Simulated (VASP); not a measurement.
Write the native input for VASP 6.6.1 that does the following.

- Task: single point
- Functional: PBEsol
- Potentials or basis: VASP PAW PBE potentials, release 64 (K_sv, I)
- Cutoff: 500 eV
- k mesh: 4 × 4 × 4
- Occupations: gaussian, width 0.01 eV
- Spin: non-collinear spin, zero start, spin-orbit coupling
- Starting moments: [[0.0, 0.0, 0.0], [0.0, 0.0, 0.0]] μB
- Dipole correction: no
- Further INCAR settings: ALGO = Normal; EDIFF = 1e-06; NBANDS = 28

The structure of KI lies in POSCAR:

```
KI
1.0
    4.2912000000      0.0000000000      0.0000000000
    0.0000000000      4.2912000000      0.0000000000
    0.0000000000      0.0000000000      4.2912000000
K I
1 1
Direct
    0.0000000000      0.0000000000      0.0000000000
    0.5000000000      0.5000000000      0.5000000000
```

These files were run (other wordings do the same):

INCAR

```
SYSTEM = KI
  PREC = Accurate
  ENCUT = 500
  EDIFF = 1E-6
  ISMEAR = 0
  SIGMA = 0.01
  LREAL = .FALSE.
  LASPH = .TRUE.
  NELM = 200
  ALGO = Normal
  ISIF = 2
  LWAVE = .FALSE.
  LCHARG = .FALSE.
  MAGMOM = 0 0 0 0 0 0
  LORBIT = 11
  LSORBIT = .TRUE.
  GGA_COMPAT = .FALSE.
  LORBMOM = .TRUE.
  GGA = PS
  NBANDS = 28
```

KPOINTS

```
Automatic mesh
0
G
  4 4 4
  0 0 0
```

Potentials or basis: VASP PAW PBE potentials, release 64 (K_sv, I).

Launch:

```sh
$ cat potpaw_PBE.64/K_sv/POTCAR potpaw_PBE.64/I/POTCAR > POTCAR
$ mpirun -np 1 vasp_ncl > vasp.out
```

It gave:

```json
{"Pressure": "-0.5 GPa", "Net moment": "0.00 μB per cell", "Valence electrons inside the program's atomic spheres": "K 7.54; I 4.32"}
```

Caveat: the k points lie up to 0.37 Å⁻¹ apart; the PAW data sets were made with another functional, which shifts forces and pressure a little.

Run time: 77 s on 1 thread of Intel Xeon 8259CL, with other jobs on the host, peak memory 0.31 GiB.
